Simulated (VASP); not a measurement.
# Be (Im-3m) in VASP: single point with r2SCAN

Aim: the single point of Be with r2SCAN.

All numbers are computed with VASP 6.6.1; they aren't measurements. Logs are shortened: lines on timing, memory, paths and dates and some standing lists are left out, and cuts for length are marked.

## (1) The cell of the first run

It takes space group Im-3m (No. 229, cubic). The conventional cell has a = 2.501 Å, b = 2.501 Å, c = 2.501 Å, α = 90.00°, β = 90.00°, γ = 90.00°. Within 2.9 Å of Be (site symmetry m-3m) lie 14 Be at 2.17 to 2.50 Å.

This isn't the form of Be at room conditions, which is hcp.

## (2) Single point, r2SCAN

POSCAR reads:

```
Be
1.0
   -1.2502620077      1.2502620077      1.2502620077
    1.2502620077     -1.2502620077      1.2502620077
    1.2502620077      1.2502620077     -1.2502620077
Be
1
Direct
    0.0000000000      0.0000000000      0.0000000000
```

INCAR.step1 reads:

```
SYSTEM = Be
ALGO     = Normal         ! electronic algorithm
EDIFF    = 1E-5           ! SCF threshold, eV
ENCUT    = 660            ! plane-wave cutoff, eV
GGA      = PE             ! functional
GGA_COMPAT= .False.      
ISMEAR   = 0              ! smearing method
LASPH    = .True.         ! aspherical terms in the spheres
LCHARG   = .False.        ! write CHGCAR
LREAL    = .False.        ! projectors in reciprocal space
LWAVE    = .True.         ! write WAVECAR
NBANDS   = 7              ! bands
NELM     = 120            ! most SCF steps
PREC     = Accurate       ! precision mode
SIGMA    = 0.1            ! smearing width, eV
```

INCAR.step2 reads:

```
SYSTEM = Be
ALGO     = Normal         ! electronic algorithm
EDIFF    = 1E-6           ! SCF threshold, eV
ENCUT    = 660            ! plane-wave cutoff, eV
GGA_COMPAT= .False.      
ISIF     = 2              ! what is computed and relaxed
ISMEAR   = 0              ! smearing method
ISTART   = 1            
LASPH    = .True.         ! aspherical terms in the spheres
LCHARG   = .False.        ! write CHGCAR
LMIXTAU  = .True.       
LREAL    = .False.        ! projectors in reciprocal space
LWAVE    = .False.        ! write WAVECAR
METAGGA  = R2SCAN         ! meta-GGA
NBANDS   = 7              ! bands
NELM     = 120            ! most SCF steps
PREC     = Accurate       ! precision mode
SIGMA    = 0.1            ! smearing width, eV
```

KPOINTS reads:

```
k-points
0
Gamma
  24 24 24
  0 0 0
```

Potentials or basis: VASP PAW PBE potentials, release 64 (Be).

Run with:

```
cat potpaw_PBE.64/Be/POTCAR > POTCAR
cp INCAR.step1 INCAR
mpirun -np 1 vasp_std > vasp.out
cp INCAR.step2 INCAR
mpirun -np 1 vasp_std > vasp.out
```

OUTCAR:

```text
SYSTEM = Be
   EDIFF = 1E-6
   ENCUT = 660
   ISIF = 2
   ISMEAR = 0
   ISTART = 1
   LASPH = .True.
   LREAL = .False.
   METAGGA = R2SCAN
   NELM = 120
   PREC = Accurate

 ion  position               nearest neighbor table
   1  0.000  0.000  0.000-

  LATTYP: Found a body centered cubic cell.
 ALAT       =     2.5005240154

  Lattice vectors:

 A1 = (  -1.2502620077,   1.2502620077,   1.2502620077)
 A2 = (   1.2502620077,  -1.2502620077,   1.2502620077)
 A3 = (   1.2502620077,   1.2502620077,  -1.2502620077)

Analysis of symmetry for initial positions (statically):
=====================================================================
 Subroutine PRICEL returns:
 Original cell was already a primitive cell.

 Routine SETGRP: Setting up the symmetry group for a
 body centered cubic supercell.

 Subroutine GETGRP returns: Found 48 space group operations
 (whereof 48 operations were pure point group operations)
 out of a pool of 48 trial point group operations.

The static configuration has the point symmetry O_h .

Analysis of symmetry for dynamics (positions and initial velocities):
=====================================================================
 Subroutine PRICEL returns:
 Original cell was already a primitive cell.

 Routine SETGRP: Setting up the symmetry group for a
 body centered cubic supercell.

 Subroutine GETGRP returns: Found 48 space group operations
 (whereof 48 operations were pure point group operations)
 out of a pool of 48 trial point group operations.

The dynamic configuration has the point symmetry O_h .

 Subroutine INISYM returns: Found 48 space group operations
 (whereof 48 operations are pure point group operations),
 and found     1 'primitive' translations

----------------------------------------------------------------------------------------

                                     Primitive cell

  volume of cell :       7.8174

  direct lattice vectors                    reciprocal lattice vectors
    -1.250262008  1.250262008  1.250262008     0.000000000  0.399916175  0.399916175
     1.250262008 -1.250262008  1.250262008     0.399916175  0.000000000  0.399916175
     1.250262008  1.250262008 -1.250262008     0.399916175  0.399916175  0.000000000

  length of vectors
     2.165517320  2.165517320  2.165517320     0.565566879  0.565566879  0.565566879

  position of ions in fractional coordinates (direct lattice)
     0.000000000  0.000000000  0.000000000

  ion indices of the primitive-cell ions
   primitive index   ion index
                 1           1

----------------------------------------------------------------------------------------

 KPOINTS: k-points

Automatic generation of k-mesh.
 Grid dimensions read from file:
 generate k-points for:   24   24   24

 Generating k-lattice:

  Cartesian coordinates                     Fractional coordinates (reciprocal lattice)
     0.000000000  0.016663174  0.016663174     0.041666667  0.000000000  0.000000000
     0.016663174  0.000000000  0.016663174     0.000000000  0.041666667  0.000000000
     0.016663174  0.016663174  0.000000000     0.000000000  0.000000000  0.041666667

  Length of vectors
     0.023565287  0.023565287  0.023565287

  Shift w.r.t. Gamma in fractional coordinates (k-lattice)
     0.000000000  0.000000000  0.000000000

 Subroutine IBZKPT returns following result:
 ===========================================

 Found    413 irreducible k-points:

 Following reciprocal coordinates:
            Coordinates               Weight
  0.000000  0.000000  0.000000      1.000000
  0.041667  0.000000  0.000000     12.000000
  0.083333  0.000000  0.000000     12.000000
  0.125000  0.000000  0.000000     12.000000
  0.166667  0.000000  0.000000     12.000000
  0.208333  0.000000  0.000000     12.000000
[... 16 lines left out ...]
  0.416667  0.041667  0.000000     48.000000
  0.458333  0.041667  0.000000     48.000000
 [... further k-points ...]
   k-points           NKPTS =    413   k-points in BZ     NKDIM =    413   number of bands    NBANDS=      7
   number of dos      NEDOS =    301   number of ions     NIONS =      1
   total plane-waves  NPLWV =   5832
   dimension x,y,z NGX =    18 NGY =   18 NGZ =   18
   dimension x,y,z NGXF=    36 NGYF=   36 NGZF=   36
   ions per type =               1
   NGX,Y,Z   is equivalent  to a cutoff of  13.82, 13.82, 13.82 a.u.
   NGXF,Y,Z  is equivalent  to a cutoff of  27.64, 27.64, 27.64 a.u.
 SYSTEM =  Be
   PREC   = accura    normal or accurate (medium, high low for compatibility)
   ISTART =      1    job   : 0-new  1-cont  2-samecut
   ICHARG =      0    charge: 1-file 2-atom 10-const
   ISPIN  =      1    spin polarized calculation?
   LNONCOLLINEAR =      F non collinear calculations
   LSORBIT =      F    spin-orbit coupling
   LASPH  =      T    aspherical Exc in radial PAW
   ENCUT  =  660.0 eV  48.51 Ry    6.96 a.u.   4.54  4.54  4.54*2*pi/ulx,y,z
   NELM   =    120;   NELMIN=  2; NELMDL=  0     # of ELM steps
   EDIFF  = 0.1E-05   stopping-criterion for ELM
   LREAL  =      F    real-space projection
   EDIFFG = 0.1E-04   stopping-criterion for IOM
   NSW    =      0    number of steps for IOM
   IBRION =     -1    ionic relax: 0-MD 1-quasi-New 2-CG
   NFREE  =      0    steps in history (QN), initial steepest desc. (CG)
   ISIF   =      2    stress and relaxation
   ISYM   =      2    0-nonsym 1-usesym 2-fastsym
   POTIM  = 0.5000    time-step for ionic-motion
   TEBEG  =    0.0;   TEEND  =   0.0 temperature during run
   PSTRESS=    0.0 pullay stress
   NELECT =       2.0000    total number of electrons
   NUPDOWN=      -1.0000    fix difference up-down
   EMIN   =  10.00;   EMAX   =-10.00  energy-range for DOS
   EFERMI =   0.00;   METHOD = LEGACY
   ISMEAR =     0;   SIGMA  =   0.10  broadening in eV -4-tet -1-fermi 0-gaus
   EFERMI_NEDOS =   21; number of points for ismear=-14 and -15
   IALGO  =     38    algorithm
   IMIX   =      4    mixing-type and parameters
     AMIX     =   0.40;   BMIX     =  1.00
     AMIX_MAG =   1.60;   BMIX_MAG =  1.00
  volume/ion in A,a.u.               =       7.82        52.75
  Fermi-wavevector in a.u.,A,eV,Ry     =   1.039275  1.963945 14.695550  1.080092
  Thomas-Fermi vector in A             =   2.173798
   LORBIT       =      0    0 simple, 1 ext, 2 COOP (PROOUT), +10 PAW based schemes
   METAGGA = R2SCAN    functional components
   LHFCALC =     F    Hartree Fock is set to
   AEXX    =    0.0000 exact exchange contribution
   IVDW    =     0    specifies the selected vdW correction
   LEPSILON=     F    determine dielectric tensor
   LRPA    =     F    only Hartree local field effects (RPA)
 non-spin polarized calculation
 Gauss-broadening in eV      SIGMA  =   0.10
  energy-cutoff  :      660.00
  volume of cell :        7.82
 maximum number of plane-waves:       321
   NGX =  9   NGY =  9   NGZ =  9

 number of electron       2.0000000 magnetization

 Free energy of the ion-electron system (eV)
  ---------------------------------------------------
  ext. energy  EPLUGINS =         0.00000000
  ---------------------------------------------------
  free energy    TOTEN  =        -4.24189823 eV

  energy without entropy =       -4.24100277  energy(sigma->0) =       -4.24145050

 E-fermi :   8.2357     XC(G=0): -11.2969

 val. band max:        8.2193738299   @ k =  -0.3750  -0.4167   0.1667
 cond. band min:       8.2457580344   @ k =   0.3333   0.2500   0.0417
 fundamental gap:      0.0263842045
 Fermi energy:         8.2356798963

 k-point     1 :       0.0000    0.0000    0.0000
  band No.  band energies     occupation
      1      -5.0770      2.00000
      2      29.2657      0.00000
      3      29.2657      0.00000
      4      29.2657      0.00000
      5      40.4640      0.00000
      6      40.4640      0.00000
      7      40.4640      0.00000

 k-point     2 :       0.0417    0.0000    0.0000
  band No.  band energies     occupation
      1      -5.0110      2.00000
      2      28.9228      0.00000
      3      28.9783      0.00000
      4      29.1834      0.00000
      5      39.5995      0.00000
      6      39.5999      0.00000
      7      40.9198      0.00000

 k-point     3 :       0.0833    0.0000    0.0000
  band No.  band energies     occupation
      1      -4.8129      2.00000
      2      27.8688      0.00000
      3      28.2342      0.00000
      4      28.9401      0.00000
      5      37.7681      0.00000
      6      38.0573      0.00000
      7      41.4685      0.00000

 k-point     4 :       0.1250    0.0000    0.0000
  band No.  band energies     occupation
      1      -4.4828      2.00000
      2      26.1342      0.00000
      3      27.2546      0.00000
      4      28.5511      0.00000
      5      36.3890      0.00000
      6      36.5006      0.00000
      7      40.9364      0.00000

 k-point     5 :       0.1667    0.0000    0.0000
  band No.  band energies     occupation
      1      -4.0206      2.00000
      2      23.9202      0.00000
      3      26.2084      0.00000
      4      28.0479      0.00000
      5      35.0601      0.00000
      6      35.5887      0.00000
      7      40.7710      0.00000

 k-point     6 :       0.2083    0.0000    0.0000
  band No.  band energies     occupation
      1      -3.4273      2.00000
      2      21.4823      0.00000
      3      25.1937      0.00000
      4      27.4767      0.00000
      5      33.7705      0.00000
      6      35.2016      0.00000
      7      40.9451      0.00000

 k-point     7 :       0.2500    0.0000    0.0000
  band No.  band energies     occupation
      1      -2.7048      2.00000
      2      19.0023      0.00000
      3      24.2645      0.00000
      4      26.8879      0.00000
      5      32.6443      0.00000
      6      35.0841      0.00000
      7      41.4167      0.00000
[... 121 lines left out ...]
 k-point    20 :       0.2917    0.0417   -0.0000
  band No.  band energies     occupation
      1      -1.3405      2.00000
      2      15.4469      0.00000
      3      22.8506      0.00000
      4      25.5305      0.00000
      5      31.9939      0.00000
      6      35.2530      0.00000
      7      42.6011      0.00000

 k-point    21 :       0.3333    0.0417   -0.0000
  band No.  band energies     occupation
      1      -0.3319      2.00000
      2      13.2473      0.00000
      3      22.2496      0.00000
      4      25.0370      0.00000
      5      31.3540      0.00000
      6      35.4809      0.00000
      7      43.5949      0.00000

 k-point    22 :       0.3750    0.0417    0.0000
  band No.  band energies     occupation
      1       0.7396      2.00000
      2      11.2679      0.00000
      3      21.7934      0.00000
      4      24.6519      0.00000
      5      30.8695      0.00000
      6      35.7344      0.00000
      7      44.6942      0.00000

 k-point    23 :       0.4167    0.0417    0.0000
  band No.  band energies     occupation
      1       1.7719      2.00000
      2       9.6243      0.00000
      3      21.4868      0.00000
      4      24.3887      0.00000
      5      30.5445      0.00000
      6      35.9527      0.00000
      7      45.7764      0.00000

 k-point    24 :       0.4583    0.0417    0.0000
  band No.  band energies     occupation
      1       2.5017      2.00000
      2       8.5872      0.00000
      3      21.3328      0.00000
      4      24.2553      0.00000
      5      30.3814      0.00000
      6      36.0795      0.00000
      7      46.5608      0.00000

 [... further k-points ...]

------------------------ aborting loop because EDIFF is reached ----------------------------------------

  FORCE on cell =-STRESS in cart. coord.  units (eV):
  Direction    XX          YY          ZZ          XY          YZ          ZX
  --------------------------------------------------------------------------------------
  -------------------------------------------------------------------------------------
  Total        0.0082800      0.0082800      0.0082800      0.0000000     -0.0000000      0.0000000
  in kB        1.6969893      1.6969893      1.6969893      0.0000000     -0.0000000      0.0000000
  external PRESSURE =       1.6969893 kB  Pullay stress =       0.0000000 kB

 VOLUME and BASIS-vectors are now :
 -----------------------------------------------------------------------------
  energy-cutoff  :      660.00
  volume of cell :        7.82
      direct lattice vectors                 reciprocal lattice vectors
    -1.250262008  1.250262008  1.250262008     0.000000000  0.399916175  0.399916175
     1.250262008 -1.250262008  1.250262008     0.399916175  0.000000000  0.399916175
     1.250262008  1.250262008 -1.250262008     0.399916175  0.399916175  0.000000000

 POSITION                                       TOTAL-FORCE (eV/Angst)
 -----------------------------------------------------------------------------------
      0.00000      0.00000      0.00000        -0.000000      0.000000     -0.000000
 -----------------------------------------------------------------------------------
    total drift:                                0.000000      0.000000      0.000000

  FREE ENERGIE OF THE ION-ELECTRON SYSTEM (eV)
  ---------------------------------------------------
  free  energy   TOTEN  =        -4.2418982320 eV

  energy  without entropy=       -4.2410027696  energy(sigma->0) =       -4.24145050
```

Wall time 53 s (1 thread of Intel Xeon 8481C, shared host); peak memory 0.14 GiB.

What came out:

```
Free energy            : -4.2419 eV
Pressure               : 0.2 GPa
Band gap on the k mesh : zero (bands 1 and 2 overlap by 5.85 eV)
```

Caveat: the PAW data sets were made with another functional, which shifts forces and pressure a little.

The gap in the log of VASP goes by the Fermi energy; the results here count the filled bands.